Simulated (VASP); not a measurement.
# BAs (Imm2) in VASP: single point with HSE06

Aim: the single point of BAs with HSE06.

Program: VASP 6.6.1. These are calculated values, not measurements. Logs are shortened: lines on timing, memory, paths and dates and some standing lists are left out, and cuts for length are marked.

## 1. The cell of the first run

It takes space group Imm2 (No. 44, orthorhombic). Conventional cell: a = 3.357 Å, b = 3.408 Å, c = 4.784 Å, α = 90.00°, β = 90.00°, γ = 90.00°. Within 2.7 Å of B (site symmetry mm2) lie 4 As at 2.06 to 2.08 Å. As (site symmetry mm2) has 4 B at 2.06 to 2.08 Å within 2.7 Å.

## 2. Single point, HSE06 (shear xy strain -1.5%)

The input, POSCAR:

```
BAs
1.0
   -0.0179390071      2.3918676074      2.3918676074
    2.3918676074     -0.0179390071      2.3918676074
    2.3739286003      2.3739286003      0.0000000000
B As
1 1
Direct
   -0.0006060666     -0.0006060666      0.0006060666
    0.2506060666      0.2506060666      0.2493939334
```

The input, INCAR.step1:

```
SYSTEM = BAs
PREC = Accurate
ENCUT = 420
EDIFF = 1E-5
ISMEAR = 0
SIGMA = 0.01
LREAL = .False.
LASPH = .True.
NELM = 120
ALGO = Normal
ISIF = 2
LWAVE = .True.
LCHARG = .False.
GGA = PE
NBANDS = 11
GGA_COMPAT = .False.
```

The input, INCAR.step2:

```
SYSTEM = BAs
PREC = Accurate
ENCUT = 420
EDIFF = 1E-6
ISMEAR = 0
SIGMA = 0.01
LREAL = .False.
LASPH = .True.
NELM = 120
ALGO = Normal
ISIF = 2
LWAVE = .False.
LCHARG = .False.
GGA = PE
LHFCALC = .True.
HFSCREEN = 0.2079
PRECFOCK = Normal
ISTART = 1
NBANDS = 11
GGA_COMPAT = .False.
```

The input, KPOINTS:

```
Automatic mesh
0
Gamma
  6 6 6
  0 0 0
```

Potentials or basis: VASP PAW PBE potentials, release 64 (B, As).

Run with:

```console
$ cat potpaw_PBE.64/B/POTCAR potpaw_PBE.64/As/POTCAR > POTCAR
$ cp INCAR.step1 INCAR
$ mpirun -np 1 vasp_std > vasp.out
$ cp INCAR.step2 INCAR
$ mpirun -np 1 vasp_std > vasp.out
```

OUTCAR:

```text
SYSTEM = BAs
   PREC = Accurate
   ENCUT = 420
   EDIFF = 1E-6
   ISMEAR = 0
   LREAL = .False.
   LASPH = .True.
   NELM = 120
   ISIF = 2
   GGA = PE
   LHFCALC = .True.
   HFSCREEN = 0.2079
   PRECFOCK = Normal
   ISTART = 1

 ion  position               nearest neighbor table
   1  0.999  0.999  0.001-   2 2.06   2 2.06   2 2.08   2 2.08
   2  0.251  0.251  0.249-   1 2.06   1 2.06   1 2.08   1 2.08

  LATTYP: Found a body centered orthorhombic cell.
 ALAT       =     3.3572420226
 B/A-ratio  =     1.0151133502
 C/A-ratio  =     1.4249003148

  Lattice vectors:

 A1 = (   0.0179390071,  -2.3918676074,  -2.3918676074)
 A2 = (  -0.0179390071,   2.3918676074,  -2.3918676074)
 A3 = (   2.3918676074,  -0.0179390071,   2.3918676074)

Analysis of symmetry for initial positions (statically):
=====================================================================
 Subroutine PRICEL returns:
 Original cell was already a primitive cell.

 Routine SETGRP: Setting up the symmetry group for a
 body centered orthorhombic supercell.

 Subroutine GETGRP returns: Found  4 space group operations
 (whereof  4 operations were pure point group operations)
 out of a pool of  8 trial point group operations.

The static configuration has the point symmetry C_2v.

Analysis of symmetry for dynamics (positions and initial velocities):
=====================================================================
 Subroutine PRICEL returns:
 Original cell was already a primitive cell.

 Routine SETGRP: Setting up the symmetry group for a
 body centered orthorhombic supercell.

 Subroutine GETGRP returns: Found  4 space group operations
 (whereof  4 operations were pure point group operations)
 out of a pool of  8 trial point group operations.

The dynamic configuration has the point symmetry C_2v.

 Subroutine INISYM returns: Found  4 space group operations
 (whereof  4 operations are pure point group operations),
 and found     1 'primitive' translations

----------------------------------------------------------------------------------------

                                     Primitive cell

  volume of cell :      27.3664

  direct lattice vectors                    reciprocal lattice vectors
    -0.017939007  2.391867607  2.391867607    -0.207485529  0.207485529  0.209041670
     2.391867607 -0.017939007  2.391867607     0.207485529 -0.207485529  0.209041670
     2.373928600  2.373928600  0.000000000     0.210621330  0.210621330 -0.209041670

  length of vectors
     3.382659177  3.382659177  3.357242023     0.360276157  0.360276157  0.363897114

[... 93 lines left out ...]
   EMIN   =  10.00;   EMAX   =-10.00  energy-range for DOS
   EFERMI =   0.00;   METHOD = LEGACY
   ISMEAR =     0;   SIGMA  =   0.01  broadening in eV -4-tet -1-fermi 0-gaus
   EFERMI_NEDOS =   21; number of points for ismear=-14 and -15
   IALGO  =     38    algorithm
   IMIX   =      1    mixing-type and parameters
     AMIX     =   0.40;   BMIX     =  1.00
     AMIX_MAG =   1.60;   BMIX_MAG =  1.00
  volume/ion in A,a.u.               =      13.68        92.34
  Fermi-wavevector in a.u.,A,eV,Ry     =   1.086507  2.053200 16.061641  1.180497
  Thomas-Fermi vector in A             =   2.222645
   LORBIT       =      0    0 simple, 1 ext, 2 COOP (PROOUT), +10 PAW based schemes
   GGA     = PE    functional components
   LHFCALC =     T    Hartree Fock is set to
   PRECFOCK=normal    Normal, Fast or Accurate (Low or Medium for compatibility)
   ENCUT4O =  -1.0   cutoff for four orbital integrals eV
   NKREDX  =     1    reduce k-point grid by
   NKREDY  =     1    reduce k-point grid by
   NKREDZ  =     1    reduce k-point grid by
   AEXX    =    0.2500 exact exchange contribution
   HFSCREEN=    0.2079 screening length (either q_TF or 0.3 A-1)
   HFSCREENC=   0.2079 screening length for correlation (either q_TF or 0.3 A-1)
   ENCUTFOCK=  -1.0 apply spherical cutoff to Coloumb kernel
   IVDW    =     0    specifies the selected vdW correction
   LEPSILON=     F    determine dielectric tensor
   LRPA    =     F    only Hartree local field effects (RPA)
 non-spin polarized calculation
 Gauss-broadening in eV      SIGMA  =   0.01
  energy-cutoff  :      420.00
  volume of cell :       27.37
 maximum number of plane-waves:       548
 NGX is ok and might be reduce to    24
  NGX = 18; NGY = 18; NGZ = 18

 number of electron       7.9999999 magnetization

 Free energy of the ion-electron system (eV)
  ---------------------------------------------------
  ext. energy  EPLUGINS =         0.00000000
  ---------------------------------------------------
  free energy    TOTEN  =       -13.23841236 eV

  energy without entropy =      -13.23841236  energy(sigma->0) =      -13.23841236

 E-fermi :   5.8404     XC(G=0):  -8.7462

 val. band max:        5.7262712487   @ k =   0.0000   0.0000   0.0000
 cond. band min:       7.6097339348   @ k =   0.3333   0.3333   0.0000
 fundamental gap:      1.8834626861
 Fermi energy:         5.8404024338

 k-point     1 :       0.0000    0.0000    0.0000
  band No.  band energies     occupation
      1     -11.2434      2.00000
      2       5.6148      2.00000
      3       5.6662      2.00000
      4       5.7263      2.00000
      5       9.6527      0.00000
      6       9.7541      0.00000
      7       9.9040      0.00000
      8      11.5130      0.00000
      9      16.2754      0.00000
     10      19.6999      0.00000
     11      19.7046      0.00000
[... 309 lines left out ...]
 k-point    24 :       0.5000    0.5000    0.1667
  band No.  band energies     occupation
      1      -7.2126      2.00000
      2      -2.8266      2.00000
      3       0.2926      2.00000
      4       1.5786      2.00000
      5       8.0738      0.00000
      6      10.5886      0.00000
      7      16.3066      0.00000
      8      16.5293      0.00000
      9      19.3895      0.00000
     10      22.4432      0.00000
     11      23.4479      0.00000

 [... further k-points ...]
[... 5 lines left out ...]
  --------------------------------------------------------------------------------------
  -------------------------------------------------------------------------------------
  Total       -0.1907531     -0.1907531     -0.1975137      0.4054210      0.0000000      0.0000000
  in kB      -11.1677376    -11.1677376    -11.5635432     23.7355803      0.0000000      0.0000000
  external PRESSURE =     -11.2996728 kB  Pullay stress =       0.0000000 kB

 VOLUME and BASIS-vectors are now :
 -----------------------------------------------------------------------------
  energy-cutoff  :      420.00
  volume of cell :       27.37
      direct lattice vectors                 reciprocal lattice vectors
    -0.017939007  2.391867607  2.391867607    -0.207485529  0.207485529  0.209041670
     2.391867607 -0.017939007  2.391867607     0.207485529 -0.207485529  0.209041670
     2.373928600  2.373928600  0.000000000     0.210621330  0.210621330 -0.209041670

 POSITION                                       TOTAL-FORCE (eV/Angst)
 -----------------------------------------------------------------------------------
      2.37393      2.37393      4.78084         0.000000      0.000000     -0.004683
      1.18696      1.18696      1.19883        -0.000000     -0.000000      0.004683
 -----------------------------------------------------------------------------------
    total drift:                                0.000000      0.000000      0.000116

  FREE ENERGIE OF THE ION-ELECTRON SYSTEM (eV)
  ---------------------------------------------------
  free  energy   TOTEN  =       -13.2384123569 eV

  energy  without entropy=      -13.2384123569  energy(sigma->0) =      -13.23841236
```

OSZICAR.step1:

```text
N       E                     dE             d eps       ncg     rms          rms(c)
DAV:   1     0.875496212075E+01    0.87550E+01   -0.32951E+03  1012   0.540E+02
DAV:   2    -0.115011090071E+02   -0.20256E+02   -0.19607E+02  1403   0.930E+01
DAV:   3    -0.120216629101E+02   -0.52055E+00   -0.51964E+00  1239   0.139E+01
DAV:   4    -0.120228945670E+02   -0.12317E-02   -0.12316E-02  1115   0.791E-01
DAV:   5    -0.120228965260E+02   -0.19590E-05   -0.19590E-05  1221   0.326E-02    0.491E+00
DAV:   6    -0.114519577722E+02    0.57094E+00   -0.15825E+00  1084   0.507E+00    0.238E+00
DAV:   7    -0.113927879221E+02    0.59170E-01   -0.18944E-01  1186   0.213E+00    0.984E-01
DAV:   8    -0.113859890906E+02    0.67988E-02   -0.20527E-02  1138   0.802E-01    0.990E-02
DAV:   9    -0.113863033050E+02   -0.31421E-03   -0.77364E-04  1165   0.160E-01    0.591E-02
DAV:  10    -0.113864645276E+02   -0.16122E-03   -0.19689E-04  1070   0.851E-02    0.121E-02
DAV:  11    -0.113864705616E+02   -0.60340E-05   -0.55578E-06  1193   0.157E-02
   1 F= -.11386471E+02 E0= -.11386471E+02  d E =-.330546E-36
```

It took 22 min on 1 thread of Oxide Virtual Turin-like, shared host; peak memory 0.22 GiB.

What came out:

| Property | Result |
| --- | --- |
| Free energy | -13.2384 eV |
| Pressure | -1.1 GPa |
| Largest force | 0.005 eV/Å |
| Band gap on the k mesh | 1.88 eV (least direct gap 3.93 eV) |

Forces on the atoms (eV/Å):
```
B    0.000  0.000 -0.005
As   0.000  0.000  0.005
```

Caveat: the cell differs from its parent crystal (shear xy strain -1.5%); the PAW data sets were made with another functional, which shifts forces and pressure a little. A k mesh can miss the band edges.
